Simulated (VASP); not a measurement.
# Cu (Fm-3m) in VASP: notebook

Runs on Cu. Level: PBE. Tasks: single point.

All numbers are computed with VASP 6.6.1; they aren't measurements. Logs are shortened: lines on timing, memory, paths and dates and some standing lists are left out, and cuts for length are marked.

**1. The cell of the first run**

Symmetry: Fm-3m, No. 225, cubic system. The conventional cell has a = 3.666 Å, b = 3.666 Å, c = 3.666 Å, α = 90.00°, β = 90.00°, γ = 90.00°. Within 3.4 Å of Cu (site symmetry m-3m) lie 12 Cu at 2.59 Å.

**2. Single point, PBE (12.31 Å³/atom)**

Input file INCAR:

```
SYSTEM = Cu
PREC = Accurate
ENCUT = 600
EDIFF = 1E-6
ISMEAR = 0
SIGMA = 0.1
LREAL = .FALSE.
LASPH = .TRUE.
NELM = 120
ALGO = Normal
ISIF = 2
LWAVE = .FALSE.
LCHARG = .TRUE.
GGA = PE
LELF = .TRUE.
LVHAR = .TRUE.
NBANDS = 12
GGA_COMPAT = .FALSE.
```

Input file KPOINTS:

```
Automatic mesh
0
G
  20 20 20
  0 0 0
```

Input file POSCAR:

```
Cu
1.0
    0.0000000000      1.8328370187      1.8328370187
    1.8328370187      0.0000000000      1.8328370187
    1.8328370187      1.8328370187      0.0000000000
Cu
1
Direct
    0.0000000000      0.0000000000      0.0000000000
```

Potentials or basis: VASP PAW PBE potentials, release 64 (Cu).

The run is started by

```bash
$ cat potpaw_PBE.64/Cu/POTCAR > POTCAR
$ mpirun -np 1 vasp_std > vasp.out
```

OUTCAR:

```text
SYSTEM = Cu
   PREC = Accurate
   ENCUT = 600
   EDIFF = 1E-6
   ISMEAR = 0
   LREAL = .FALSE.
   LASPH = .TRUE.
   NELM = 120
   ISIF = 2
   GGA = PE

 ion  position               nearest neighbor table
   1  0.000  0.000  0.000-

  LATTYP: Found a face centered cubic cell.
 ALAT       =     3.6656740374

  Lattice vectors:

 A1 = (   0.0000000000,   1.8328370187,   1.8328370187)
 A2 = (   1.8328370187,   0.0000000000,   1.8328370187)
 A3 = (   1.8328370187,   1.8328370187,   0.0000000000)

Analysis of symmetry for initial positions (statically):
=====================================================================
 Subroutine PRICEL returns:
 Original cell was already a primitive cell.

 Routine SETGRP: Setting up the symmetry group for a
 face centered cubic supercell.

 Subroutine GETGRP returns: Found 48 space group operations
 (whereof 48 operations were pure point group operations)
 out of a pool of 48 trial point group operations.

The static configuration has the point symmetry O_h .

Analysis of symmetry for dynamics (positions and initial velocities):
=====================================================================
 Subroutine PRICEL returns:
 Original cell was already a primitive cell.

 Routine SETGRP: Setting up the symmetry group for a
 face centered cubic supercell.

 Subroutine GETGRP returns: Found 48 space group operations
 (whereof 48 operations were pure point group operations)
 out of a pool of 48 trial point group operations.

The dynamic configuration has the point symmetry O_h .

 Subroutine INISYM returns: Found 48 space group operations
 (whereof 48 operations are pure point group operations),
 and found     1 'primitive' translations

----------------------------------------------------------------------------------------

                                     Primitive cell

  volume of cell :      12.3141

  direct lattice vectors                    reciprocal lattice vectors
     0.000000000  1.832837019  1.832837019    -0.272801125  0.272801125  0.272801125
     1.832837019  0.000000000  1.832837019     0.272801125 -0.272801125  0.272801125
     1.832837019  1.832837019  0.000000000     0.272801125  0.272801125 -0.272801125

  length of vectors
     2.592022969  2.592022969  2.592022969     0.472505408  0.472505408  0.472505408

  position of ions in fractional coordinates (direct lattice)
     0.000000000  0.000000000  0.000000000

  ion indices of the primitive-cell ions
   primitive index   ion index
                 1           1

----------------------------------------------------------------------------------------

 KPOINTS: Automatic mesh

Automatic generation of k-mesh.
 Grid dimensions read from file:
 generate k-points for:   20   20   20

 Generating k-lattice:

  Cartesian coordinates                     Fractional coordinates (reciprocal lattice)
    -0.013640056  0.013640056  0.013640056     0.050000000  0.000000000  0.000000000
     0.013640056 -0.013640056  0.013640056     0.000000000  0.050000000  0.000000000
     0.013640056  0.013640056 -0.013640056     0.000000000  0.000000000  0.050000000

  Length of vectors
     0.023625270  0.023625270  0.023625270

  Shift w.r.t. Gamma in fractional coordinates (k-lattice)
     0.000000000  0.000000000  0.000000000

 Subroutine IBZKPT returns following result:
 ===========================================

 Found    256 irreducible k-points:

 Following reciprocal coordinates:
            Coordinates               Weight
  0.000000  0.000000  0.000000      1.000000
  0.050000  0.000000  0.000000      8.000000
  0.100000  0.000000  0.000000      8.000000
  0.150000  0.000000  0.000000      8.000000
  0.200000  0.000000  0.000000      8.000000
  0.250000  0.000000  0.000000      8.000000
[... 16 lines left out ...]
 -0.400000  0.050000  0.000000     24.000000
 -0.350000  0.050000  0.000000     24.000000
 [... further k-points ...]
   k-points           NKPTS =    256   k-points in BZ     NKDIM =    256   number of bands    NBANDS=     12
   number of dos      NEDOS =    301   number of ions     NIONS =      1
   total plane-waves  NPLWV =  13824
   dimension x,y,z NGX =    24 NGY =   24 NGZ =   24
   dimension x,y,z NGXF=    48 NGYF=   48 NGZF=   48
   ions per type =               1
   NGX,Y,Z   is equivalent  to a cutoff of  15.39, 15.39, 15.39 a.u.
   NGXF,Y,Z  is equivalent  to a cutoff of  30.79, 30.79, 30.79 a.u.
 SYSTEM =  Cu
   PREC   = accura    normal or accurate (medium, high low for compatibility)
   ISTART =      0    job   : 0-new  1-cont  2-samecut
   ICHARG =      2    charge: 1-file 2-atom 10-const
   ISPIN  =      1    spin polarized calculation?
   LNONCOLLINEAR =      F non collinear calculations
   LSORBIT =      F    spin-orbit coupling
   LASPH  =      T    aspherical Exc in radial PAW
   ENCUT  =  600.0 eV  44.10 Ry    6.64 a.u.   5.18  5.18  5.18*2*pi/ulx,y,z
   NELM   =    120;   NELMIN=  2; NELMDL= -5     # of ELM steps
   EDIFF  = 0.1E-05   stopping-criterion for ELM
   LREAL  =      F    real-space projection
   EDIFFG = 0.1E-04   stopping-criterion for IOM
   NSW    =      0    number of steps for IOM
   IBRION =     -1    ionic relax: 0-MD 1-quasi-New 2-CG
   NFREE  =      0    steps in history (QN), initial steepest desc. (CG)
   ISIF   =      2    stress and relaxation
   ISYM   =      2    0-nonsym 1-usesym 2-fastsym
   POTIM  = 0.5000    time-step for ionic-motion
   TEBEG  =    0.0;   TEEND  =   0.0 temperature during run
   PSTRESS=    0.0 pullay stress
   NELECT =      11.0000    total number of electrons
   NUPDOWN=      -1.0000    fix difference up-down
   EMIN   =  10.00;   EMAX   =-10.00  energy-range for DOS
   EFERMI =   0.00;   METHOD = LEGACY
   ISMEAR =     0;   SIGMA  =   0.10  broadening in eV -4-tet -1-fermi 0-gaus
   EFERMI_NEDOS =   21; number of points for ismear=-14 and -15
   IALGO  =     38    algorithm
   IMIX   =      4    mixing-type and parameters
     AMIX     =   0.40;   BMIX     =  1.00
     AMIX_MAG =   1.60;   BMIX_MAG =  1.00
  volume/ion in A,a.u.               =      12.31        83.10
  Fermi-wavevector in a.u.,A,eV,Ry     =   1.576662  2.979459 33.822212  2.485862
  Thomas-Fermi vector in A             =   2.677461
   LORBIT       =      0    0 simple, 1 ext, 2 COOP (PROOUT), +10 PAW based schemes
   GGA     = PE    functional components
   LHFCALC =     F    Hartree Fock is set to
   AEXX    =    0.0000 exact exchange contribution
   IVDW    =     0    specifies the selected vdW correction
   LEPSILON=     F    determine dielectric tensor
   LRPA    =     F    only Hartree local field effects (RPA)
 non-spin polarized calculation
 Gauss-broadening in eV      SIGMA  =   0.10
  energy-cutoff  :      600.00
  volume of cell :       12.31
 maximum number of plane-waves:       424
 NGX is ok and might be reduce to    24

 number of electron      11.0000001 magnetization

 Free energy of the ion-electron system (eV)
  ---------------------------------------------------
  ext. energy  EPLUGINS =         0.00000000
  ---------------------------------------------------
  free energy    TOTEN  =        -3.72639272 eV

  energy without entropy =       -3.72502064  energy(sigma->0) =       -3.72570668

 E-fermi :   7.0539     XC(G=0): -12.4851

 val. band max:        7.0385777995   @ k =  -0.4500   0.1000   0.0500
 cond. band min:       7.0858206166   @ k =   0.5000   0.3500   0.1500
 fundamental gap:      0.0472428171
 Fermi energy:         7.0539220110

 k-point     1 :       0.0000    0.0000    0.0000
  band No.  band energies     occupation
      1      -1.9587      2.00000
      2       4.1788      2.00000
      3       4.1788      2.00000
      4       4.1788      2.00000
      5       4.9491      2.00000
      6       4.9491      2.00000
      7      29.3374      0.00000
      8      31.6607      0.00000
      9      31.6607      0.00000
     10      31.6607      0.00000
     11      34.1269      0.00000
     12      34.1269      0.00000

 k-point     2 :       0.0500    0.0000    0.0000
  band No.  band energies     occupation
      1      -1.8702      2.00000
      2       4.1607      2.00000
      3       4.1952      2.00000
      4       4.1952      2.00000
      5       4.9426      2.00000
      6       4.9426      2.00000
      7      28.7944      0.00000
      8      30.5065      0.00000
      9      31.3586      0.00000
     10      31.3586      0.00000
     11      34.5589      0.00000
     12      34.5589      0.00000

 k-point     3 :       0.1000    0.0000    0.0000
  band No.  band energies     occupation
      1      -1.6069      2.00000
      2       4.1105      2.00000
      3       4.2391      2.00000
      4       4.2391      2.00000
      5       4.9281      2.00000
      6       4.9281      2.00000
      7      26.6946      0.00000
      8      29.9722      0.00000
      9      30.7730      0.00000
     10      30.7730      0.00000
     11      35.5093      0.00000
     12      35.5093      0.00000

 k-point     4 :       0.1500    0.0000    0.0000
  band No.  band energies     occupation
      1      -1.1764      2.00000
      2       4.0408      2.00000
      3       4.2933      2.00000
      4       4.2933      2.00000
      5       4.9216      2.00000
      6       4.9216      2.00000
      7      24.1508      0.00000
      8      29.7661      0.00000
      9      30.1866      0.00000
     10      30.1866      0.00000
     11      36.0254      0.00000
     12      36.4629      0.00000

 k-point     5 :       0.2000    0.0000    0.0000
  band No.  band energies     occupation
      1      -0.5946      2.00000
      2       3.9737      2.00000
      3       4.3292      2.00000
      4       4.3292      2.00000
      5       4.9490      2.00000
      6       4.9490      2.00000
      7      21.6185      0.00000
      8      29.5104      0.00000
      9      29.6779      0.00000
     10      29.6779      0.00000
     11      35.9679      0.00000
     12      36.0612      0.00000
[... 228 lines left out ...]
      1       2.2753      2.00000
      2       4.1199      2.00000
      3       4.1775      2.00000
      4       5.1782      2.00000
      5       5.4841      2.00000
      6       6.5145      2.00000
      7      10.7358      0.00000
      8      27.0170      0.00000
      9      27.7910      0.00000
     10      28.0509      0.00000
     11      32.3783      0.00000
     12      32.6239      0.00000

 k-point    22 :      -0.4500    0.0500    0.0000
  band No.  band energies     occupation
      1       2.2586      2.00000
      2       4.1274      2.00000
      3       4.1779      2.00000
      4       5.1640      2.00000
      5       5.4497      2.00000
      6       6.3826      2.00000
      7      10.9722      0.00000
      8      26.6852      0.00000
      9      28.1333      0.00000
     10      28.2610      0.00000
     11      32.0196      0.00000
     12      32.8537      0.00000

 k-point    23 :      -0.4000    0.0500    0.0000
  band No.  band energies     occupation
      1       2.1189      2.00000
      2       4.1574      2.00000
      3       4.2004      2.00000
      4       4.8879      2.00000
      5       5.3666      2.00000
      6       5.8326      2.00000
      7      12.2987      0.00000
      8      26.4672      0.00000
      9      28.4018      0.00000
     10      28.8704      0.00000
     11      31.8602      0.00000
     12      33.2024      0.00000

 k-point    24 :      -0.3500    0.0500    0.0000
  band No.  band energies     occupation
      1       1.7708      2.00000
      2       4.2045      2.00000
      3       4.2417      2.00000
      4       4.3844      2.00000
      5       5.2459      2.00000
      6       5.5153      2.00000
      7      14.1185      0.00000
      8      26.3910      0.00000
      9      28.8129      0.00000
     10      29.5554      0.00000
     11      31.9536      0.00000
     12      33.6255      0.00000

 [... further k-points ...]
[... 5 lines left out ...]
  --------------------------------------------------------------------------------------
  -------------------------------------------------------------------------------------
  Total       -0.2458983     -0.2458983     -0.2458983     -0.0000000     -0.0000000      0.0000000
  in kB      -31.9937121    -31.9937121    -31.9937121     -0.0000000     -0.0000000      0.0000000
  external PRESSURE =     -31.9937121 kB  Pullay stress =       0.0000000 kB

 VOLUME and BASIS-vectors are now :
 -----------------------------------------------------------------------------
  energy-cutoff  :      600.00
  volume of cell :       12.31
      direct lattice vectors                 reciprocal lattice vectors
     0.000000000  1.832837019  1.832837019    -0.272801125  0.272801125  0.272801125
     1.832837019  0.000000000  1.832837019     0.272801125 -0.272801125  0.272801125
     1.832837019  1.832837019  0.000000000     0.272801125  0.272801125 -0.272801125

 POSITION                                       TOTAL-FORCE (eV/Angst)
 -----------------------------------------------------------------------------------
      0.00000      0.00000      0.00000        -0.000000     -0.000000     -0.000000
 -----------------------------------------------------------------------------------
    total drift:                               -0.000000      0.000000      0.000000

  FREE ENERGIE OF THE ION-ELECTRON SYSTEM (eV)
  ---------------------------------------------------
  free  energy   TOTEN  =        -3.7263927183 eV

  energy  without entropy=       -3.7250206435  energy(sigma->0) =       -3.72570668
```

Wall time 23 s (1 thread of Intel Xeon 8481C, shared host); peak memory 0.17 GiB.

What came out:

```
Free energy            : -3.7264 eV
Pressure               : -3.2 GPa
Band gap on the k mesh : zero (an odd number of electrons rules out a gap without spin polarisation)
```

Caveat: the cell stands under tension.

**3. Single point, PBE (11.24 Å³/atom)**

This run uses another cell than the first one, of 11.24 Å³/atom.

Input file INCAR:

```
PREC     = Accurate       # precision mode
ENCUT    = 600            # plane-wave cutoff, eV
EDIFF    = 1E-6           # SCF threshold, eV
ISMEAR   = 0              # smearing method
SIGMA    = 0.1            # smearing width, eV
LREAL    = False          # projectors in reciprocal space
LASPH    = True           # aspherical terms in the spheres
NELM     = 120            # most SCF steps
ALGO     = Normal         # electronic algorithm
ISIF     = 2              # what is computed and relaxed
LWAVE    = False          # write WAVECAR
LCHARG   = True           # write CHGCAR
GGA      = PE             # functional
LELF     = True           # ELF
LVHAR    = True         
NBANDS   = 12             # bands
GGA_COMPAT= False
```

Input file KPOINTS:

```
Automatic mesh
0
Gamma
  20 20 20
```

Input file POSCAR:

```
Cu
1.0
    0.0000000000      1.7778183761      1.7778183761
    1.7778183761      0.0000000000      1.7778183761
    1.7778183761      1.7778183761      0.0000000000
Cu
1
Direct
    0.0000000000      0.0000000000      0.0000000000
```

Potentials or basis: VASP PAW PBE potentials, release 64 (Cu).

The run is started by

```bash
$ cat potpaw_PBE.64/Cu/POTCAR > POTCAR
$ mpirun -np 1 vasp_std > vasp.out
```

Run time: 27 s. Hardware: 1 thread of Intel Xeon 8481C, shared host; peak memory 0.15 GiB.

The run converged. Its results:

| Quantity | Value |
| --- | --- |
| Free energy | -3.7052 eV |
| Pressure | 10.8 GPa |
| Band gap on the k mesh | zero (an odd number of electrons rules out a gap without spin polarisation) |

Levels at points of the mesh, in eV from the Fermi level:
| k point | band 4 | band 5 | band 6 | band 7 | band 8 | band 9 |
| --- | --- | --- | --- | --- | --- | --- |
| (0.00, 0.00, 0.00) | -3.16 | -2.27 | -2.27 | 23.01 | 26.05 | 26.05 |
| (0.50, 0.00, 0.00) | -1.66 | -1.66 | -1.13 | 4.04 | 21.48 | 22.88 |
| (0.50, 0.50, 0.00) | -1.51 | -1.51 | 1.48 | 7.49 | 13.49 | 13.49 |

Caveat: the cell stands under pressure.

The gap in the log of VASP goes by the Fermi energy; the results here count the filled bands.